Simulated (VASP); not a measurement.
Here is a VASP 6.6.1 calculation.

Contents of INCAR:

```
PREC = Accurate ; ENCUT = 500
EDIFF = 1E-6 ; ISMEAR = 0
SIGMA = 0.1 ; LREAL = F
LASPH = T ; NELM = 120
ALGO = Normal ; ISIF = 2
LWAVE = F ; LCHARG = F
GGA = CA ; NBANDS = 38
GGA_COMPAT = F
```

KPOINTS

```
regular mesh
0
Gamma
  4 4 2
```

POSCAR

```
SrSnP
1.0
    4.3811879600      0.0000000000      0.0000000000
    0.0000000000      4.3811879600      0.0000000000
    0.0000000000      0.0000000000      8.9822438000
Sr Sn P
2 2 2
Direct
    0.0000000000      0.5000000000      0.6674646100
    0.5000000000      0.0000000000      0.3325353900
    0.5000000000      0.0000000000      0.9473692400
    0.0000000000      0.5000000000      0.0526307600
    0.0000000000      0.5000000000      0.3260566400
    0.5000000000      0.0000000000      0.6739433600
```

Potentials or basis: VASP PAW LDA potentials, release 64 (Sr_sv, Sn_d, P).

Launch:

```bash
$ cat potpaw_LDA.64/Sr_sv/POTCAR potpaw_LDA.64/Sn_d/POTCAR potpaw_LDA.64/P/POTCAR > POTCAR
$ mpirun -np 1 vasp_std > vasp.out
```

(1) Predict the pressure.

(2) Estimate the largest force.

Results:

(1) -2.9 GPa.

(2) 0.098 eV/Å.

Timing: the LDA single point behind this (6 atoms in its input) needed 1.8 min on one MPI rank of Intel Xeon 8259CL. The host was shared with other jobs, which can slow a run.
